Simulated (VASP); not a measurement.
Wanted: the native input for a VASP 6.6.1 run.

| Property | Result |
| --- | --- |
| Task | single point |
| Functional | r2SCAN |
| Potentials or basis | VASP PAW PBE potentials, release 64 (Ge_d, Sn_d) |
| Cutoff | 520 eV |
| k mesh | 6 × 6 × 2 |
| Occupations | fermi-dirac, width 0.02 eV |
| Spin | no spin polarisation |
| Dipole correction | no |
| Further INCAR settings | ALGO = Normal; EDIFF = 1e-07; NBANDS = 51 |

The system is Sn2Ge.

```
Ge Sn
1.0
     4.45511    0.00000    0.00000
    -2.22756    3.85824    0.00000
     0.00000    0.00000   10.84443
Ge Sn
2 4
Direct
  0.33333 0.66667 0.70709
  0.66667 0.33333 0.29291
  0.00000 0.00000 0.36845
  0.66667 0.33333 0.04847
  0.00000 0.00000 0.63155
  0.33333 0.66667 0.95153
```

The input as run:

POSCAR

```
Sn2Ge
1.0
    4.4551147566      0.0000000000      0.0000000000
   -2.2275573783      3.8582425560      0.0000000000
    0.0000000000      0.0000000000     10.8444337016
Ge Sn
2 4
Direct
    0.3333333333      0.6666666667      0.7070923888
    0.6666666667      0.3333333333      0.2929076112
    0.0000000000      0.0000000000      0.3684458221
    0.6666666667      0.3333333333      0.0484704609
    0.0000000000      0.0000000000      0.6315541779
    0.3333333333      0.6666666667      0.9515295391
```

INCAR.step1

```
SYSTEM = Sn2Ge
PREC = Accurate ; ENCUT = 520
ISMEAR = -1 ; SIGMA = 0.02
LREAL = .FALSE. ; LASPH = .TRUE.
NELM = 60 ; NBANDS = 51
GGA = PE ; ALGO = Normal
EDIFF = 1E-4 ; LWAVE = .TRUE.
LCHARG = .FALSE.
```

INCAR.step2

```
SYSTEM = Sn2Ge
PREC = Accurate ; ENCUT = 520
EDIFF = 1E-7 ; ISMEAR = -1
SIGMA = 0.02 ; LREAL = .FALSE.
LASPH = .TRUE. ; NELM = 60
ALGO = Normal ; ISIF = 2
LWAVE = .FALSE. ; LCHARG = .TRUE.
METAGGA = R2SCAN ; LMIXTAU = .TRUE.
LELF = .TRUE. ; LVHAR = .TRUE.
NBANDS = 51 ; ISTART = 1
```

KPOINTS

```
Automatic mesh
0
G
  6 6 2
  0 0 0
```

Potentials or basis: VASP PAW PBE potentials, release 64 (Ge_d, Sn_d).

Launch:

```sh
$ cat potpaw_PBE.64/Ge_d/POTCAR potpaw_PBE.64/Sn_d/POTCAR > POTCAR
$ cp INCAR.step1 INCAR
$ mpirun -np 1 vasp_std > vasp.out
$ cp INCAR.step2 INCAR
$ mpirun -np 1 vasp_std > vasp.out
```

It gave:

* Pressure: 0.0 GPa
* Largest force: 0.004 eV/Å
* Band gap on the k mesh: zero (bands 42 and 43 overlap by 0.21 eV)

Caveat: semilocal functionals underestimate gaps, and a narrow one can read as zero; the PAW data sets were made with another functional, which shifts forces and pressure a little; spin-orbit coupling is left out, which moves the levels of the heavy elements.

Run time: 10 min on 1 thread of Oxide Virtual Turin-like Processor, on a shared host, peak memory 0.38 GiB.
